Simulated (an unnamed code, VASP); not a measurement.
HC18 in VASP and in the unnamed code

```
C H
1.0
     7.39800    0.00000    0.00000
    -3.69900    6.40686    0.00000
     0.00000    0.00000   12.00000
C H
18 1
Cartesian
  0.0000 0.0000 1.0000
  1.2330 0.7119 1.0000
  -1.2330 2.1356 1.0000
  0.0000 2.8475 1.0000
  -2.4660 4.2712 1.0000
  -1.2330 4.9831 1.0000
  2.4660 0.0000 1.0000
  3.6990 0.7119 1.0000
  1.2330 2.1356 1.0000
  2.4660 2.8475 1.0000
  0.0000 4.2712 1.0000
  1.2330 4.9831 1.0000
  4.9320 0.0000 1.0000
  6.1650 0.7119 1.0000
  3.6990 2.1356 1.0000
  4.9320 2.8475 1.0000
  2.4660 4.2712 1.0000
  3.6990 4.9831 1.0000
  -2.5248 5.6074 0.6900
```

Alike in both runs: task relaxation of the atoms; functional PBEsol; k mesh 2 × 2 × 1; occupations gaussian, width 0.05 eV; collinear spin.

|  | VASP | unnamed code |
| --- | --- | --- |
| version | VASP 6.6.1 | unnamed code |
| potentials or method | VASP PAW PBE potentials, release 64 (C, H) | scalar-relativistic, plane waves, PAW |
| plane-wave cutoff (eV) | 520 | 420 |
| valence electrons in the cell | 73 | 73 |

|  | VASP | unnamed code | unnamed code less VASP |
| --- | --- | --- | --- |
| net moment per atom (μB) | 0.00 | 0.00 | 0.000 |

VASP's potentials were made for PBE, not for PBEsol. The unnamed code's warnings: filled band counts differ across k points, seeded moment not kept.

The k mesh is coarse, so the values compare programs but aren't converged.

Cost of the runs:

- unnamed code: 124 s of wall time on 2 threads of an Arm Neoverse V1, started by `dft run input.yaml --threads 2 --pin off --max-ram 5120MiB --backend cpu --events-out ev --progress --plain --runs-dir out`.

Each time is that of a single run on a host shared with other jobs, which can slow it. The unnamed code's time covers its whole relaxation, of 13 steps. The unnamed code was a development build. These times show the scale of the cost.
